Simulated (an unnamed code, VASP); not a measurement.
One calculation of BaTiO3, two programs

```
Ba Ti O
1.0
     3.99980   -0.04000   -0.04000
    -0.04000    3.99980   -0.04000
    -0.04018   -0.04018    4.01800
Ba Ti O
1 1 3
Direct
  0.00000 0.00000 0.00000
  0.50000 0.50000 0.50000
  0.50000 0.50000 0.00000
  0.50000 0.00000 0.50000
  0.00000 0.50000 0.50000
```

Change from the starting cell: equal xy, yz and zx shear strains of -2 %.

Alike in both runs: task single point; functional PBEsol; k mesh 7 × 7 × 7; occupations fermi-dirac, width 0.03 eV; no spin polarisation.

```csv
,VASP,unnamed code
version,VASP 6.6.1,unnamed code
potentials or method,"VASP PAW PBE potentials, release 64 (Ba_sv, Ti_sv, O), cutoff 520 eV","all-electron LAPW, scalar-relativistic"
```

The unnamed code gave:

* gap on the k mesh at the Fermi level (eV): 1.68
* pressure (GPa): -4.5
* traceless stress, the component that is largest in VASP (GPa): 2.42

Problem. What did VASP give for the same quantities?

Solution. gap on the k mesh at the Fermi level (eV): 1.65; pressure (GPa): -2.7; traceless stress, the component that is largest in VASP (GPa): 2.49.

VASP's potentials were made for PBE, not for PBEsol. The unnamed code ran all-electron here, and VASP with PAW potentials.

Neither program's run includes spin-orbit coupling.

Cost of the runs:

|  | VASP | unnamed code |
| --- | --- | --- |
| wall time | not given | 63 s |
| run on | 1 core | 2 threads |
| processor | Intel Xeon 8259CL | Intel Xeon Platinum 8488C (Sapphire Rapids) |
| launch command | `mpirun -np 1 vasp_std > vasp.out` | `dft run input.yaml --threads 2 --pin off --max-ram 8192MiB --backend cpu --events-out ev --progress --plain --runs-dir out` |

Each run was timed once on a shared host, so it is rough. A time includes anything else that the run computed. The unnamed code was a development build.
